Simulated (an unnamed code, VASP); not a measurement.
**One calculation of PdPt3Se8, two programs**

```
Pd Pt Se
1.0
     3.75156    0.00000    0.00000
    -1.87578    3.24895    0.00000
     0.00000    0.00000   25.00133
Pd Pt Se
1 3 8
Direct
  0.00000 0.00000 0.50000
  0.00000 0.00000 0.74461
  0.00000 0.00000 0.00000
  0.00000 0.00000 0.25539
  0.33333 0.66667 0.79693
  0.33333 0.66667 0.05227
  0.33333 0.66667 0.30763
  0.33333 0.66667 0.55209
  0.66667 0.33333 0.94773
  0.66667 0.33333 0.20307
  0.66667 0.33333 0.44791
  0.66667 0.33333 0.69237
```

Alike in both runs: functional PBE; k mesh 12 × 12 × 2; occupations gaussian, width 0.01 eV; no spin polarisation.

The unnamed code relaxed the structure, and its values are those at the end. VASP's run is a single point on that final structure, the one shown.

```csv
,VASP,unnamed code
version,VASP 6.6.1,unnamed code
potentials or method,"VASP PAW PBE potentials, release 64 (Pd, Pt, Se), cutoff 500 eV","scalar-relativistic, plane waves, PAW"
valence electrons in the cell,88,200
```

|  | VASP | unnamed code | unnamed code less VASP |
| --- | --- | --- | --- |
| gap on the k mesh at the Fermi level (eV) | 0.41 | 0.42 | +0.010 |
| least direct gap on the mesh (eV) | 0.68 | 0.69 | +0.011 |
| pressure (GPa) | 0.0 | 0.0 | +0.02 |

The functional is the same, so the differences come from potentials, cutoffs and numerics. VASP's potentials hold 88 valence electrons a cell and the unnamed code's 200, so a difference there can come from the potentials and not from the codes.

Spin-orbit coupling is off throughout.

Time and hardware:

|  | unnamed code | VASP |
| --- | --- | --- |
| wall time | 6.1 min | not given |
| run on | 4 threads | 1 core |
| processor | Intel Xeon at 2.7 GHz | Intel Xeon 8259CL |
| launch command | `dft run input.yaml --threads 4 --pin off --max-ram 8192MiB --backend cpu --events-out ev --progress --plain --runs-dir out` | `mpirun -np 1 vasp_std > vasp.out` |

Each time is that of a single run on a shared host, so it is rough. The unnamed code's time covers its whole relaxation, of 11 steps. The unnamed code was a development build.
